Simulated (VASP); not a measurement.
# Ba (P6_3/mmc) in VASP: notebook

The runs below take Ba through single point, relaxation of cell and atoms, with PBE.

Everything below comes from runs of VASP 6.6.1. Logs are shortened: lines on timing, memory, paths and dates and some standing lists are left out, and cuts for length are marked.

### Step 1. The cell of the first run

It takes space group P6_3/mmc (No. 194, hexagonal). The conventional cell has a = 6.625 Å, b = 6.625 Å, c = 6.747 Å, α = 90.00°, β = 90.00°, γ = 120.00°. Ba (site symmetry -6m2) has 5 Ba at 3.37 to 3.82 Å within 4.4 Å. Within 5.1 Å of Ba (site symmetry -6m2) lie 15 Ba at 3.82 to 5.10 Å.

This isn't the form of Ba at room conditions, which is bcc.

### Step 2. Single point, PBE

File INCAR:

```
PREC = Accurate
ENCUT = 520
EDIFF = 1E-7
ISMEAR = 0
SIGMA = 0.1
LREAL = F
LASPH = T
NELM = 60
ALGO = Normal
ISIF = 2
LWAVE = F
LCHARG = F
GGA = PE
NBANDS = 28
```

File KPOINTS:

```
regular mesh
0
Gamma
  3 3 4
```

File POSCAR:

```
Ba
1.0
    6.6248494773      0.0000000000      0.0000000000
   -3.3124247386      5.7372879436      0.0000000000
    0.0000000000      0.0000000000      6.7466445568
Ba
4
Direct
    0.0000000000      0.0000000000      0.2500000000
    0.0000000000      0.0000000000      0.7500000000
    0.3333333333      0.6666666667      0.7500000000
    0.6666666667      0.3333333333      0.2500000000
```

Potentials or basis: VASP PAW PBE potentials, release 64 (Ba_sv).

Started as:

```console
$ cat potpaw_PBE.64/Ba_sv/POTCAR > POTCAR
$ mpirun -np 1 vasp_std > vasp.out
```

OUTCAR:

```text
PREC = Accurate
   ENCUT = 520
   EDIFF = 1E-7
   ISMEAR = 0
   LREAL = F
   LASPH = T
   NELM = 60
   ISIF = 2
   GGA = PE

 ion  position               nearest neighbor table
   1  0.000  0.000  0.250-   2 3.37   2 3.37   4 3.82   4 3.82   4 3.82
   2  0.000  0.000  0.750-   1 3.37   1 3.37   3 3.82   3 3.82   3 3.82
   3  0.333  0.667  0.750-   2 3.82   2 3.82   2 3.82
   4  0.667  0.333  0.250-   1 3.82   1 3.82   1 3.82

  LATTYP: Found a hexagonal cell.
 ALAT       =     6.6248494773
 C/A-ratio  =     1.0183845806

  Lattice vectors:

 A1 = (   6.6248494773,   0.0000000000,   0.0000000000)
 A2 = (  -3.3124247386,   5.7372879436,   0.0000000000)
 A3 = (   0.0000000000,   0.0000000000,   6.7466445568)

Analysis of symmetry for initial positions (statically):
=====================================================================
 Subroutine PRICEL returns:
 Original cell was already a primitive cell.

 Routine SETGRP: Setting up the symmetry group for a
 hexagonal supercell.

 Subroutine GETGRP returns: Found 24 space group operations
 (whereof 12 operations were pure point group operations)
 out of a pool of 24 trial point group operations.

The static configuration has the point symmetry D_3d.
 The point group associated with its full space group is D_6h.

Analysis of symmetry for dynamics (positions and initial velocities):
=====================================================================
 Subroutine PRICEL returns:
 Original cell was already a primitive cell.

 Routine SETGRP: Setting up the symmetry group for a
 hexagonal supercell.

 Subroutine GETGRP returns: Found 24 space group operations
 (whereof 12 operations were pure point group operations)
 out of a pool of 24 trial point group operations.

The dynamic configuration has the point symmetry D_3d.
 The point group associated with its full space group is D_6h.

 Subroutine INISYM returns: Found 24 space group operations
 (whereof 12 operations are pure point group operations),
 and found     1 'primitive' translations

----------------------------------------------------------------------------------------

                                     Primitive cell

  volume of cell :     256.4310

  direct lattice vectors                    reciprocal lattice vectors
     6.624849477  0.000000000  0.000000000     0.150946826  0.087149191  0.000000000
    -3.312424739  5.737287944  0.000000000     0.000000000  0.174298381  0.000000000
     0.000000000  0.000000000  6.746644557     0.000000000  0.000000000  0.148221830

  length of vectors
     6.624849477  6.624849477  6.746644557     0.174298381  0.174298381  0.148221830

  position of ions in fractional coordinates (direct lattice)
     0.000000000  0.000000000  0.250000000
     0.000000000  0.000000000  0.750000000
     0.333333333  0.666666667  0.750000000
     0.666666667  0.333333333  0.250000000

  ion indices of the primitive-cell ions
   primitive index   ion index
                 1           1
                 2           2
                 3           3
                 4           4

----------------------------------------------------------------------------------------

 KPOINTS: regular mesh

Automatic generation of k-mesh.
 Grid dimensions read from file:
 generate k-points for:    3    3    4

 Generating k-lattice:

  Cartesian coordinates                     Fractional coordinates (reciprocal lattice)
     0.050315609  0.029049730  0.000000000     0.333333333  0.000000000  0.000000000
     0.000000000  0.058099460  0.000000000     0.000000000  0.333333333  0.000000000
     0.000000000  0.000000000  0.037055457     0.000000000  0.000000000  0.250000000

  Length of vectors
     0.058099460  0.058099460  0.037055457

  Shift w.r.t. Gamma in fractional coordinates (k-lattice)
     0.000000000  0.000000000  0.000000000

 Subroutine IBZKPT returns following result:
 ===========================================

 Found      9 irreducible k-points:

 Following reciprocal coordinates:
            Coordinates               Weight
  0.000000  0.000000  0.000000      1.000000
  0.333333  0.000000  0.000000      6.000000
  0.333333  0.333333  0.000000      2.000000
  0.000000  0.000000  0.250000      2.000000
  0.333333  0.000000  0.250000     12.000000
  0.333333  0.333333  0.250000      4.000000
  0.000000  0.000000  0.500000      1.000000
  0.333333  0.000000  0.500000      6.000000
  0.333333  0.333333  0.500000      2.000000
   k-points           NKPTS =      9   k-points in BZ     NKDIM =      9   number of bands    NBANDS=     28
   number of dos      NEDOS =    301   number of ions     NIONS =      4
   total plane-waves  NPLWV = 125000
   dimension x,y,z NGX =    50 NGY =   50 NGZ =   50
   dimension x,y,z NGXF=   100 NGYF=  100 NGZF=  100
   ions per type =               4
   NGX,Y,Z   is equivalent  to a cutoff of  12.55, 12.55, 12.32 a.u.
   NGXF,Y,Z  is equivalent  to a cutoff of  25.09, 25.09, 24.64 a.u.
 SYSTEM =  unknown system
   PREC   = accura    normal or accurate (medium, high low for compatibility)
   ISTART =      0    job   : 0-new  1-cont  2-samecut
   ICHARG =      2    charge: 1-file 2-atom 10-const
   ISPIN  =      1    spin polarized calculation?
   LNONCOLLINEAR =      F non collinear calculations
   LSORBIT =      F    spin-orbit coupling
   LASPH  =      T    aspherical Exc in radial PAW
   ENCUT  =  520.0 eV  38.22 Ry    6.18 a.u.  12.32 12.32 12.54*2*pi/ulx,y,z
   NELM   =     60;   NELMIN=  2; NELMDL= -5     # of ELM steps
   EDIFF  = 0.1E-06   stopping-criterion for ELM
   LREAL  =      F    real-space projection
   EDIFFG = 0.1E-05   stopping-criterion for IOM
   NSW    =      0    number of steps for IOM
   IBRION =     -1    ionic relax: 0-MD 1-quasi-New 2-CG
   NFREE  =      0    steps in history (QN), initial steepest desc. (CG)
   ISIF   =      2    stress and relaxation
   ISYM   =      2    0-nonsym 1-usesym 2-fastsym
   POTIM  = 0.5000    time-step for ionic-motion
   TEBEG  =    0.0;   TEEND  =   0.0 temperature during run
   PSTRESS=    0.0 pullay stress
   NELECT =      40.0000    total number of electrons
   NUPDOWN=      -1.0000    fix difference up-down
   EMIN   =  10.00;   EMAX   =-10.00  energy-range for DOS
   EFERMI =   0.00;   METHOD = LEGACY
   ISMEAR =     0;   SIGMA  =   0.10  broadening in eV -4-tet -1-fermi 0-gaus
   EFERMI_NEDOS =   21; number of points for ismear=-14 and -15
   IALGO  =     38    algorithm
   IMIX   =      4    mixing-type and parameters
     AMIX     =   0.40;   BMIX     =  1.00
     AMIX_MAG =   1.60;   BMIX_MAG =  1.00
  volume/ion in A,a.u.               =      64.11       432.62
  Fermi-wavevector in a.u.,A,eV,Ry     =   0.881261  1.665342 10.566575  0.776621
  Thomas-Fermi vector in A             =   2.001733
   LORBIT       =      0    0 simple, 1 ext, 2 COOP (PROOUT), +10 PAW based schemes
   GGA     = PE    functional components
   LHFCALC =     F    Hartree Fock is set to
   AEXX    =    0.0000 exact exchange contribution
   IVDW    =     0    specifies the selected vdW correction
   LEPSILON=     F    determine dielectric tensor
   LRPA    =     F    only Hartree local field effects (RPA)
 non-spin polarized calculation
 Gauss-broadening in eV      SIGMA  =   0.10
  energy-cutoff  :      520.00
  volume of cell :      256.43
 maximum number of plane-waves:      6943
 NGX is ok and might be reduce to    50

 number of electron      39.9999998 magnetization

 Free energy of the ion-electron system (eV)
  ---------------------------------------------------
  ext. energy  EPLUGINS =         0.00000000
  ---------------------------------------------------
  free energy    TOTEN  =        -5.53540485 eV

  energy without entropy =       -5.50560184  energy(sigma->0) =       -5.52050335

 E-fermi :   1.3773     XC(G=0):  -7.2574

 val. band max:        1.3600544705   @ k =   0.0000   0.0000   0.2500
 cond. band min:       1.4096983018   @ k =   0.3333   0.0000   0.5000
 fundamental gap:      0.0496438313
 Fermi energy:         1.3772585262

 k-point     1 :       0.0000    0.0000    0.0000
  band No.  band energies     occupation
      1     -27.7434      2.00000
      2     -27.7280      2.00000
      3     -27.4574      2.00000
      4     -27.1610      2.00000
      5     -13.7272      2.00000
      6     -13.1514      2.00000
[... 20 lines left out ...]
     27       2.6316      0.00000
     28       3.1271      0.00000

 k-point     2 :       0.3333    0.0000    0.0000
  band No.  band energies     occupation
      1     -27.7321      2.00000
      2     -27.7254      2.00000
      3     -27.4682      2.00000
      4     -27.1657      2.00000
      5     -13.7188      2.00000
      6     -13.2144      2.00000
[... 20 lines left out ...]
     27       2.9161      0.00000
     28       3.2972      0.00000

 k-point     3 :       0.3333    0.3333    0.0000
  band No.  band energies     occupation
      1     -27.7251      2.00000
      2     -27.7251      2.00000
      3     -27.4739      2.00000
      4     -27.1681      2.00000
      5     -13.7147      2.00000
      6     -13.1875      2.00000
[... 20 lines left out ...]
     27       2.7653      0.00000
     28       3.0594      0.00000

 k-point     4 :       0.0000    0.0000    0.2500
  band No.  band energies     occupation
      1     -27.7402      2.00000
      2     -27.7296      2.00000
      3     -27.4171      2.00000
      4     -27.2073      2.00000
      5     -13.4546      2.00000
      6     -13.1356      2.00000
[... 20 lines left out ...]
     27       3.0931      0.00000
     28       3.0931      0.00000

 k-point     5 :       0.3333    0.0000    0.2500
  band No.  band energies     occupation
      1     -27.7308      2.00000
      2     -27.7262      2.00000
      3     -27.4263      2.00000
      4     -27.2125      2.00000
      5     -13.4443      2.00000
      6     -13.1907      2.00000
[... 20 lines left out ...]
     27       2.8947      0.00000
     28       2.9862      0.00000

 k-point     6 :       0.3333    0.3333    0.2500
  band No.  band energies     occupation
      1     -27.7251      2.00000
      2     -27.7251      2.00000
      3     -27.4312      2.00000
      4     -27.2151      2.00000
      5     -13.4390      2.00000
      6     -13.1817      2.00000
[... 20 lines left out ...]
     27       2.7800      0.00000
     28       3.0042      0.00000

 k-point     7 :       0.0000    0.0000    0.5000
  band No.  band energies     occupation
      1     -27.7342      2.00000
      2     -27.7342      2.00000
      3     -27.3150      2.00000
      4     -27.3150      2.00000
      5     -13.1048      2.00000
      6     -13.1048      2.00000
[... 20 lines left out ...]
     27       3.2013      0.00000
     28       3.2013      0.00000

 k-point     8 :       0.3333    0.0000    0.5000
  band No.  band energies     occupation
      1     -27.7282      2.00000
      2     -27.7282      2.00000
      3     -27.3218      2.00000
      4     -27.3218      2.00000
      5     -13.1370      2.00000
      6     -13.1370      2.00000
[... 20 lines left out ...]
     27       3.2913      0.00000
     28       3.2913      0.00000

 k-point     9 :       0.3333    0.3333    0.5000
  band No.  band energies     occupation
      1     -27.7251      2.00000
      2     -27.7251      2.00000
      3     -27.3253      2.00000
      4     -27.3253      2.00000
      5     -13.1759      2.00000
      6     -13.1759      2.00000
[... 20 lines left out ...]
     27       2.8957      0.00000
     28       2.8957      0.00000

------------------------ aborting loop because EDIFF is reached ----------------------------------------

  FORCE on cell =-STRESS in cart. coord.  units (eV):
  Direction    XX          YY          ZZ          XY          YZ          ZX
  --------------------------------------------------------------------------------------
  -------------------------------------------------------------------------------------
  Total        0.5537490      0.5537490      0.0567190      0.0000000      0.0000000      0.0000000
  in kB        3.4598164      3.4598164      0.3543794      0.0000000      0.0000000      0.0000000
  external PRESSURE =       2.4246707 kB  Pullay stress =       0.0000000 kB

 VOLUME and BASIS-vectors are now :
 -----------------------------------------------------------------------------
  energy-cutoff  :      520.00
  volume of cell :      256.43
      direct lattice vectors                 reciprocal lattice vectors
     6.624849477  0.000000000  0.000000000     0.150946826  0.087149191  0.000000000
    -3.312424739  5.737287944  0.000000000     0.000000000  0.174298381  0.000000000
     0.000000000  0.000000000  6.746644557     0.000000000  0.000000000  0.148221830

 POSITION                                       TOTAL-FORCE (eV/Angst)
 -----------------------------------------------------------------------------------
      0.00000      0.00000      1.68666        -0.000000      0.000000      0.000000
      0.00000      0.00000      5.05998         0.000000     -0.000000      0.000000
     -0.00000      3.82486      5.05998        -0.000000     -0.000000     -0.000000
      3.31242      1.91243      1.68666         0.000000      0.000000     -0.000000
 -----------------------------------------------------------------------------------
    total drift:                                0.000000     -0.000000      0.000000

  FREE ENERGIE OF THE ION-ELECTRON SYSTEM (eV)
  ---------------------------------------------------
  free  energy   TOTEN  =        -5.5354048543 eV

  energy  without entropy=       -5.5056018378  energy(sigma->0) =       -5.52050335
```

Wall time 2.3 min (1 thread of Intel Xeon 8259CL, shared host); peak memory 0.35 GiB.

Results:

```yaml
Free_energy: -5.5354 eV
Pressure: 0.2 GPa
Band_gap_on_the_k_mesh: zero (bands 20 and 21 overlap by 0.82 eV)
```

Stress tensor (GPa, compression positive):
```
0.35 0.00 0.00
0.00 0.35 0.00
0.00 0.00 0.04
```

Caveat: the k points lie up to 0.37 Å⁻¹ apart, too coarse for converged energies and pressures of a metal; spin-orbit coupling is left out, which moves the levels of the heavy elements.

### Step 3. Single point, PBE

File INCAR:

```
ALGO = Normal
EDIFF = 1E-6
ENCUT = 520
GGA = PE
ISIF = 2
ISMEAR = 0
LASPH = True
LCHARG = False
LREAL = False
LWAVE = False
NBANDS = 28
NELM = 100
PREC = Accurate
SIGMA = 0.1
```

File KPOINTS:

```
k-points
0
Gamma
  6 6 2
```

POSCAR is that of step 2.

Potentials or basis: VASP PAW PBE potentials, release 64 (Ba_sv).

Started as:

```console
$ cat potpaw_PBE.64/Ba_sv/POTCAR > POTCAR
$ mpirun -np 1 vasp_std > vasp.out
```

It took 2.7 min on 1 thread of Intel Xeon 8259CL, shared host; peak memory 0.37 GiB.

Results (log left out):

```yaml
Free_energy: -5.6670 eV
Pressure: 0.2 GPa
Band_gap_on_the_k_mesh: zero (bands 20 and 21 overlap by 0.82 eV)
```

Stress tensor (GPa, compression positive):
```
0.31 0.00 0.00
0.00 0.31 0.00
0.00 0.00 0.10
```

Levels at points of the mesh, in eV from the Fermi level:
| k point | band 17 | band 18 | band 19 | band 20 | band 21 | band 22 | band 23 | band 24 |
| --- | --- | --- | --- | --- | --- | --- | --- | --- |
| (0.00, 0.00, 0.00) | -2.40 | -0.26 | -0.26 | -0.21 | 0.15 | 0.67 | 0.67 | 1.17 |
| (0.50, 0.00, 0.00) | -1.07 | -0.82 | -0.66 | -0.49 | -0.45 | 0.43 | 0.61 | 0.80 |
| (0.00, 0.00, 0.50) | -1.37 | -1.37 | 0.25 | 0.25 | 0.25 | 0.25 | 1.43 | 1.43 |
| (0.50, 0.00, 0.50) | -0.62 | -0.62 | -0.09 | -0.09 | 0.30 | 0.30 | 0.48 | 0.48 |

Caveat: the k points lie up to 0.47 Å⁻¹ apart, too coarse for converged energies and pressures of a metal; spin-orbit coupling is left out, which moves the levels of the heavy elements.

(Part 1 of 2 ends here.)

The gap in the log of VASP goes by the Fermi energy; the results here count the filled bands.